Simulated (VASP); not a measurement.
# GdVH3 (Pm-3m) in VASP: notebook

GdVH3 is run at these levels: revPBE; tasks: single point, relaxation of cell and atoms.

Program: VASP 6.6.1. These are calculated values, not measurements. Logs are shortened: lines on timing, memory, paths and dates and some standing lists are left out, and cuts for length are marked.

### Step 1. The cell of the first run

It takes space group Pm-3m (No. 221, cubic). Conventional cell: a = 3.696 Å, b = 3.696 Å, c = 3.696 Å, α = 90.00°, β = 90.00°, γ = 90.00°. Within 2.5 Å of V (site symmetry m-3m) lie 6 H at 1.85 Å. H (site symmetry 4/mmm) has 2 V at 1.85 Å within 2.5 Å. Gd (site symmetry m-3m) has 12 H at 2.61 Å and 8 V at 3.20 Å within 3.4 Å.

### Step 2. Single point, revPBE, collinear spin, ferrimagnetic start

INCAR

```
SYSTEM = GdVH3
  ALGO = Normal
  EDIFF = 1E-6
  ENCUT = 520
  GGA = RE
  ISIF = 2
  ISMEAR = 1
  ISPIN = 2
  LASPH = .True.
  LCHARG = .False.
  LMAXMIX = 6
  LORBIT = 11
  LREAL = .False.
  LWAVE = .False.
  MAGMOM = 0.4 0 0 0 -6.9
  NBANDS = 29
  NELM = 150
  PREC = Accurate
  SIGMA = 0.0479
```

KPOINTS

```
k-points
0
Gamma
  8 8 8
  0 0 0
```

POSCAR

```
GdVH3
1.0
    3.6960214392      0.0000000000      0.0000000000
    0.0000000000      3.6960214392      0.0000000000
    0.0000000000      0.0000000000      3.6960214392
V H Gd
1 3 1
Direct
    0.0000000000      0.0000000000      0.0000000000
    0.5000000000      0.0000000000      0.0000000000
    0.0000000000      0.5000000000      0.0000000000
    0.0000000000      0.0000000000      0.5000000000
    0.5000000000      0.5000000000      0.5000000000
```

Potentials or basis: VASP PAW PBE potentials, release 64 (V_sv, H, Gd).

The run is started by

```bash
cat potpaw_PBE.64/V_sv/POTCAR potpaw_PBE.64/H/POTCAR potpaw_PBE.64/Gd/POTCAR > POTCAR
mpirun -np 1 vasp_std > vasp.out
```

OUTCAR:

```text
SYSTEM = GdVH3
   EDIFF = 1E-6
   ENCUT = 520
   GGA = RE
   ISIF = 2
   ISMEAR = 1
   ISPIN = 2
   LASPH = .True.
   LORBIT = 11
   LREAL = .False.
   NELM = 150
   PREC = Accurate

 ion  position               nearest neighbor table
   1  0.000  0.000  0.000-   2 1.85   3 1.85   4 1.85   4 1.85   3 1.85   2 1.85   5 3.20   5 3.20
                             5 3.20   5 3.20   5 3.20   5 3.20   5 3.20   5 3.20
   2  0.500  0.000  0.000-   1 1.85   1 1.85
   3  0.000  0.500  0.000-   1 1.85   1 1.85
   4  0.000  0.000  0.500-   1 1.85   1 1.85
   5  0.500  0.500  0.500-   1 3.20   1 3.20   1 3.20   1 3.20   1 3.20   1 3.20   1 3.20   1 3.20

  LATTYP: Found a simple cubic cell.
 ALAT       =     3.6960214392

  Lattice vectors:

 A1 = (   3.6960214392,   0.0000000000,   0.0000000000)
 A2 = (   0.0000000000,   3.6960214392,   0.0000000000)
 A3 = (   0.0000000000,   0.0000000000,   3.6960214392)

Analysis of symmetry for initial positions (statically):
=====================================================================
 Subroutine PRICEL returns:
 Original cell was already a primitive cell.

 Routine SETGRP: Setting up the symmetry group for a
 simple cubic supercell.

 Subroutine GETGRP returns: Found 48 space group operations
 (whereof 48 operations were pure point group operations)
 out of a pool of 48 trial point group operations.

The static configuration has the point symmetry O_h .

Analysis of symmetry for dynamics (positions and initial velocities):
=====================================================================
 Subroutine PRICEL returns:
 Original cell was already a primitive cell.

 Routine SETGRP: Setting up the symmetry group for a
 simple cubic supercell.

 Subroutine GETGRP returns: Found 48 space group operations
 (whereof 48 operations were pure point group operations)
 out of a pool of 48 trial point group operations.

The dynamic configuration has the point symmetry O_h .

Analysis of structural, dynamic, and magnetic symmetry:
=====================================================================
 Subroutine PRICEL returns:
 Original cell was already a primitive cell.

 Routine SETGRP: Setting up the symmetry group for a
 simple cubic supercell.

 Subroutine GETGRP returns: Found 48 space group operations
 (whereof 48 operations were pure point group operations)
 out of a pool of 48 trial point group operations.

The overall configuration has the point symmetry O_h .

 Subroutine INISYM returns: Found 48 space group operations
 (whereof 48 operations are pure point group operations),
 and found     1 'primitive' translations

----------------------------------------------------------------------------------------

                                     Primitive cell

  volume of cell :      50.4898

  direct lattice vectors                    reciprocal lattice vectors
     3.696021439  0.000000000  0.000000000     0.270561201  0.000000000  0.000000000
     0.000000000  3.696021439  0.000000000     0.000000000  0.270561201  0.000000000
     0.000000000  0.000000000  3.696021439     0.000000000  0.000000000  0.270561201

  length of vectors
     3.696021439  3.696021439  3.696021439     0.270561201  0.270561201  0.270561201

  position of ions in fractional coordinates (direct lattice)
     0.000000000  0.000000000  0.000000000
     0.500000000  0.000000000  0.000000000
     0.000000000  0.500000000  0.000000000
     0.000000000  0.000000000  0.500000000
     0.500000000  0.500000000  0.500000000

  ion indices of the primitive-cell ions
   primitive index   ion index
                 1           1
                 2           2
                 3           3
                 4           4
                 5           5

----------------------------------------------------------------------------------------

 KPOINTS: k-points

Automatic generation of k-mesh.
 Grid dimensions read from file:
 generate k-points for:    8    8    8

 Generating k-lattice:

  Cartesian coordinates                     Fractional coordinates (reciprocal lattice)
     0.033820150  0.000000000  0.000000000     0.125000000  0.000000000  0.000000000
     0.000000000  0.033820150  0.000000000     0.000000000  0.125000000  0.000000000
     0.000000000  0.000000000  0.033820150     0.000000000  0.000000000  0.125000000

  Length of vectors
     0.033820150  0.033820150  0.033820150

  Shift w.r.t. Gamma in fractional coordinates (k-lattice)
     0.000000000  0.000000000  0.000000000

 Subroutine IBZKPT returns following result:
 ===========================================

 Found     35 irreducible k-points:

 Following reciprocal coordinates:
            Coordinates               Weight
  0.000000  0.000000  0.000000      1.000000
  0.125000  0.000000  0.000000      6.000000
  0.250000  0.000000  0.000000      6.000000
  0.375000  0.000000  0.000000      6.000000
  0.500000  0.000000  0.000000      3.000000
  0.125000  0.125000  0.000000     12.000000
[... 16 lines left out ...]
  0.375000  0.375000  0.125000     24.000000
  0.500000  0.375000  0.125000     24.000000
 [... further k-points ...]
   k-points           NKPTS =     35   k-points in BZ     NKDIM =     35   number of bands    NBANDS=     29
   number of dos      NEDOS =    301   number of ions     NIONS =      5
   total plane-waves  NPLWV =  21952
   dimension x,y,z NGX =    28 NGY =   28 NGZ =   28
   dimension x,y,z NGXF=    56 NGYF=   56 NGZF=   56
   ions per type =               1   3   1
   NGX,Y,Z   is equivalent  to a cutoff of  12.59, 12.59, 12.59 a.u.
   NGXF,Y,Z  is equivalent  to a cutoff of  25.19, 25.19, 25.19 a.u.
 SYSTEM =  GdVH3
   PREC   = accura    normal or accurate (medium, high low for compatibility)
   ISTART =      0    job   : 0-new  1-cont  2-samecut
   ICHARG =      2    charge: 1-file 2-atom 10-const
   ISPIN  =      2    spin polarized calculation?
   LNONCOLLINEAR =      F non collinear calculations
   LSORBIT =      F    spin-orbit coupling
   LASPH  =      T    aspherical Exc in radial PAW
   ENCUT  =  520.0 eV  38.22 Ry    6.18 a.u.   6.87  6.87  6.87*2*pi/ulx,y,z
   NELM   =    150;   NELMIN=  2; NELMDL= -5     # of ELM steps
   EDIFF  = 0.1E-05   stopping-criterion for ELM
   LREAL  =      F    real-space projection
   EDIFFG = 0.1E-04   stopping-criterion for IOM
   NSW    =      0    number of steps for IOM
   IBRION =     -1    ionic relax: 0-MD 1-quasi-New 2-CG
   NFREE  =      0    steps in history (QN), initial steepest desc. (CG)
   ISIF   =      2    stress and relaxation
   ISYM   =      2    0-nonsym 1-usesym 2-fastsym
   POTIM  = 0.5000    time-step for ionic-motion
   TEBEG  =    0.0;   TEEND  =   0.0 temperature during run
   PSTRESS=    0.0 pullay stress
   NELECT =      34.0000    total number of electrons
   NUPDOWN=      -1.0000    fix difference up-down
   EMIN   =  10.00;   EMAX   =-10.00  energy-range for DOS
   EFERMI =   0.00;   METHOD = LEGACY
   ISMEAR =     1;   SIGMA  =   0.05  broadening in eV -4-tet -1-fermi 0-gaus
   EFERMI_NEDOS =   21; number of points for ismear=-14 and -15
   IALGO  =     38    algorithm
   IMIX   =      4    mixing-type and parameters
     AMIX     =   0.40;   BMIX     =  1.00
     AMIX_MAG =   1.60;   BMIX_MAG =  1.00
  volume/ion in A,a.u.               =      10.10        68.14
  Fermi-wavevector in a.u.,A,eV,Ry     =   1.434939  2.711641 28.015060  2.059049
  Thomas-Fermi vector in A             =   2.554292
   LORBIT       =     11    0 simple, 1 ext, 2 COOP (PROOUT), +10 PAW based schemes
   GGA     = RE    functional components
   LHFCALC =     F    Hartree Fock is set to
   AEXX    =    0.0000 exact exchange contribution
   IVDW    =     0    specifies the selected vdW correction
   LEPSILON=     F    determine dielectric tensor
   LRPA    =     F    only Hartree local field effects (RPA)
 spin polarized calculation
 Methfessel and Paxton  Order N= 1 SIGMA  =   0.05
  energy-cutoff  :      520.00
  volume of cell :       50.49
 maximum number of plane-waves:      1382
 NGX is ok and might be reduce to    28
   NGX = 13   NGY = 13   NGZ = 13

 number of electron      34.0000006 magnetization      -5.9950965

 Free energy of the ion-electron system (eV)
  ---------------------------------------------------
  ext. energy  EPLUGINS =         0.00000000
  ---------------------------------------------------
  free energy    TOTEN  =       -31.67706064 eV

  energy without entropy =      -31.67692056  energy(sigma->0) =      -31.67701395

 E-fermi :   5.4935     XC(G=0): -11.1849

 val. band max:        5.4877264517   @ k =   0.3750   0.0000   0.0000
 cond. band min:       5.5017243586   @ k =   0.5000   0.1250   0.1250
 fundamental gap:      0.0139979068
 Fermi energy:         5.4934752830

 spin component 1

 k-point     1 :       0.0000    0.0000    0.0000
  band No.  band energies     occupation
      1     -58.8078      1.00000
      2     -36.3701      1.00000
      3     -32.6548      1.00000
      4     -32.6547      1.00000
      5     -32.6547      1.00000
      6     -14.5817      1.00000
[... 21 lines left out ...]
     28      11.0911      0.00000
     29      11.0912      0.00000

 k-point     2 :       0.1250    0.0000    0.0000
  band No.  band energies     occupation
      1     -58.8076      1.00000
      2     -36.3674      1.00000
      3     -32.6584      1.00000
      4     -32.6544      1.00000
      5     -32.6544      1.00000
      6     -14.6545      1.00000
[... 21 lines left out ...]
     28      11.9320      0.00000
     29      12.4632      0.00000

 k-point     3 :       0.2500    0.0000    0.0000
  band No.  band energies     occupation
      1     -58.8071      1.00000
      2     -36.3609      1.00000
      3     -32.6673      1.00000
      4     -32.6538      1.00000
      5     -32.6537      1.00000
      6     -14.8244      1.00000
[... 638 lines left out ...]
      5     -32.6560      1.00000
      6     -14.9038      1.00000
[... 21 lines left out ...]
     28      11.4124      0.00000
     29      13.2621      0.00000

 k-point    24 :       0.5000    0.3750    0.1250
  band No.  band energies     occupation
      1     -58.8052      1.00000
      2     -36.3292      1.00000
      3     -32.6825      1.00000
      4     -32.6784      1.00000
      5     -32.6558      1.00000
      6     -14.9519      1.00000
[... 21 lines left out ...]
     28      12.1867      0.00000
     29      12.7952      0.00000

 [... further k-points ...]

 spin component 2

 k-point     1 :       0.0000    0.0000    0.0000
  band No.  band energies     occupation
      1     -57.7758      1.00000
      2     -39.5622      1.00000
      3     -31.6263      1.00000
      4     -31.6263      1.00000
      5     -31.6263      1.00000
      6     -16.8443      1.00000
[... 21 lines left out ...]
     28      10.7203      0.00000
     29      10.7203      0.00000

 k-point     2 :       0.1250    0.0000    0.0000
  band No.  band energies     occupation
      1     -57.7756      1.00000
      2     -39.5600      1.00000
      3     -31.6307      1.00000
      4     -31.6260      1.00000
      5     -31.6260      1.00000
      6     -16.9000      1.00000
[... 21 lines left out ...]
     28      12.1139      0.00000
     29      12.1772      0.00000

 k-point     3 :       0.2500    0.0000    0.0000
  band No.  band energies     occupation
      1     -57.7751      1.00000
      2     -39.5546      1.00000
      3     -31.6413      1.00000
      4     -31.6253      1.00000
      5     -31.6253      1.00000
      6     -17.0313      1.00000
[... 638 lines left out ...]
      5     -31.6277      1.00000
      6     -17.1009      1.00000
[... 21 lines left out ...]
     28      11.0121      0.00000
     29      12.4936      0.00000

 k-point    24 :       0.5000    0.3750    0.1250
  band No.  band energies     occupation
      1     -57.7730      1.00000
      2     -39.5303      1.00000
      3     -31.6570      1.00000
      4     -31.6523      1.00000
      5     -31.6275      1.00000
      6     -17.1412      1.00000
[... 21 lines left out ...]
     28      11.6708      0.00000
     29      11.8590      0.00000

 [... further k-points ...]
[... 5 lines left out ...]
  --------------------------------------------------------------------------------------
  -------------------------------------------------------------------------------------
  Total       -0.0092922     -0.0092922     -0.0092922     -0.0000000      0.0000000     -0.0000000
  in kB       -0.2948661     -0.2948661     -0.2948661     -0.0000000      0.0000000     -0.0000000
  external PRESSURE =      -0.2948661 kB  Pullay stress =       0.0000000 kB

 VOLUME and BASIS-vectors are now :
 -----------------------------------------------------------------------------
  energy-cutoff  :      520.00
  volume of cell :       50.49
      direct lattice vectors                 reciprocal lattice vectors
     3.696021439  0.000000000  0.000000000     0.270561201  0.000000000  0.000000000
     0.000000000  3.696021439  0.000000000     0.000000000  0.270561201  0.000000000
     0.000000000  0.000000000  3.696021439     0.000000000  0.000000000  0.270561201

 POSITION                                       TOTAL-FORCE (eV/Angst)
 -----------------------------------------------------------------------------------
      0.00000      0.00000      0.00000         0.000000      0.000000      0.000000
      1.84801      0.00000      0.00000         0.000000      0.000000      0.000000
      0.00000      1.84801      0.00000         0.000000      0.000000      0.000000
      0.00000      0.00000      1.84801         0.000000      0.000000      0.000000
      1.84801      1.84801      1.84801         0.000000      0.000000      0.000000
 -----------------------------------------------------------------------------------
    total drift:                                0.000000      0.000000      0.000000

  FREE ENERGIE OF THE ION-ELECTRON SYSTEM (eV)
  ---------------------------------------------------
  free  energy   TOTEN  =       -31.6770606390 eV

  energy  without entropy=      -31.6769205648  energy(sigma->0) =      -31.67701395

 total charge

# of ion       s       p       d       f       tot
--------------------------------------------------
    1        2.203   6.157   3.250   0.000  11.610
    2        0.544   0.015   0.000   0.000   0.558
    3        0.544   0.015   0.000   0.000   0.558
    4        0.544   0.015   0.000   0.000   0.558
    5        2.032   5.626   0.543   7.029  15.231
--------------------------------------------------
tot          5.867  11.827   3.794   7.029  28.516

 magnetization (x)

# of ion       s       p       d       f       tot
--------------------------------------------------
    1        0.010   0.005   1.085   0.000   1.100
    2        0.002  -0.000   0.000   0.000   0.001
    3        0.002  -0.000   0.000   0.000   0.001
    4        0.002  -0.000   0.000   0.000   0.001
    5        0.002   0.081  -0.141  -6.765  -6.823
--------------------------------------------------
tot          0.017   0.085   0.945  -6.765  -5.718
```

Run time: 3.1 min. Hardware: 1 thread of Intel Xeon Platinum 8259CL at 2.50GHz (Skylake/Cascade Lake), shared host; peak memory 0.24 GiB.

What came out:

```
Free energy                                           : -31.6771 eV
Pressure                                              : 0.0 GPa
Band gap on the k mesh                                : zero (filled and empty bands overlap)
Net moment                                            : -6.00 μB per cell
Site moments                                          : V +1.10; H +0.00; Gd -6.82 μB
Valence electrons inside the program's atomic spheres : V 11.61; H 0.56; Gd 15.23
```

Caveat: the PAW data sets were made with another functional, which shifts forces and pressure a little; spin-orbit coupling is left out, which moves the levels of the heavy elements; without U or exact exchange the f levels are misplaced, which can close gaps and shift moments and volumes. The state reached can hang on the start; a lower one may exist.

### Step 3. Relaxation of cell and atoms, revPBE, collinear spin, ferrimagnetic start

This run uses another cell than the first one, of 9.82 Å³/atom, 0.972 times its volume.

INCAR

```
PREC = Accurate
ENCUT = 600
EDIFF = 1E-6
ISMEAR = 1
SIGMA = 0.0479
LREAL = False
LASPH = True
NELM = 150
ALGO = Normal
ISIF = 3
LWAVE = False
LCHARG = False
ISPIN = 2
MAGMOM = 0.4 0 0 0 -6.9
LORBIT = 11
LMAXMIX = 6
GGA = RE
IBRION = 2
NSW = 60
EDIFFG = -0.01
```

KPOINTS

```
regular mesh
0
Gamma
  8 8 8
```

POSCAR, as its differences from that of step 2:

```diff
@@ -2,5 +2,5 @@
 1.0
-    3.6960214392      0.0000000000      0.0000000000
-    0.0000000000      3.6960214392      0.0000000000
-    0.0000000000      0.0000000000      3.6960214392
+    3.6615011500      0.0000000000      0.0000000000
+    0.0000000000      3.6615011500      0.0000000000
+    0.0000000000      0.0000000000      3.6615011500
 V H Gd
```

Potentials or basis: VASP PAW PBE potentials, release 64 (V_sv, H, Gd).

The run is started by

```bash
cat potpaw_PBE.64/V_sv/POTCAR potpaw_PBE.64/H/POTCAR potpaw_PBE.64/Gd/POTCAR > POTCAR
mpirun -np 1 vasp_std > vasp.out
```

Wall time 10 min (1 thread of Intel Xeon Platinum 8259CL at 2.50GHz (Skylake/Cascade Lake), shared host); peak memory 0.27 GiB.

The run converged. Its results:

* Free energy: -31.6799 eV
* Relaxed volume: 10.12 Å³/atom
* Relaxed cell: a = 3.699 Å, b = 3.699 Å, c = 3.699 Å, α = 90.00°, β = 90.00°, γ = 90.00°
* Space group after relaxing (to 0.05 Å): Pm-3m (No. 221)
* Energy gained by relaxing: 2.3 meV/atom
* Ionic steps: 3
* Pressure after relaxing: -0.2 GPa
* Band gap on the k mesh: zero (filled and empty bands overlap)
* Net moment: -6.00 μB per cell
* Site moments: V +1.10; H +0.00; Gd -6.82 μB
* Valence electrons inside the program's atomic spheres: V 11.61; H 0.56; Gd 15.23

Step by step:
```tsv
step	energy change (eV)	largest force (eV/Å)	pressure (GPa)	volume (Å³)
1	0.0000	0.0000	2.57	49.09
2	-0.0110	0.0000	0.60	50.21
3	-0.0115	0.0000	-0.15	50.60
```

Final structure:
```
V H Gd
1.0
     3.69881    0.00000    0.00000
     0.00000    3.69881    0.00000
     0.00000    0.00000    3.69881
V H Gd
1 3 1
Direct
  0.00000 0.00000 0.00000
  0.50000 0.00000 0.00000
  0.00000 0.50000 0.00000
  0.00000 0.00000 0.50000
  0.50000 0.50000 0.50000
```

Levels at points of the mesh, in eV from the Fermi level:
Spin up:
| k point | band 11 | band 12 | band 13 | band 14 | band 15 | band 16 | band 17 | band 18 |
| --- | --- | --- | --- | --- | --- | --- | --- | --- |
| (0.00, 0.00, 0.00) | -5.68 | -0.07 | -0.07 | -0.07 | 0.78 | 0.78 | 0.78 | 0.80 |
| (0.50, 0.00, 0.00) | -5.12 | -0.43 | -0.43 | -0.05 | 0.46 | 0.61 | 0.94 | 0.94 |
| (0.50, 0.50, 0.00) | -4.41 | -2.53 | -1.07 | -1.07 | 0.71 | 0.73 | 0.77 | 0.78 |
| (0.50, 0.50, 0.50) | -5.36 | -0.94 | -0.94 | -0.94 | 0.33 | 0.77 | 0.77 | 0.83 |
Spin down:
| k point | band 17 | band 18 | band 19 | band 20 | band 21 | band 22 | band 23 | band 24 |
| --- | --- | --- | --- | --- | --- | --- | --- | --- |
| (0.00, 0.00, 0.00) | -4.52 | -4.48 | 0.90 | 0.90 | 0.90 | 1.81 | 1.81 | 4.85 |
| (0.50, 0.00, 0.00) | -4.48 | -3.98 | -0.34 | 0.87 | 0.87 | 1.18 | 1.18 | 1.42 |
| (0.50, 0.50, 0.00) | -4.02 | -4.02 | -2.53 | -0.51 | -0.51 | 1.08 | 1.28 | 2.97 |
| (0.50, 0.50, 0.50) | -4.50 | -4.50 | -0.27 | -0.27 | -0.27 | 1.32 | 1.32 | 3.21 |

Caveat: the PAW data sets were made with another functional, which shifts forces and pressure a little; spin-orbit coupling is left out, which moves the levels of the heavy elements; without U or exact exchange the f levels are misplaced, which can close gaps and shift moments and volumes. The state reached can hang on the start; a lower one may exist.
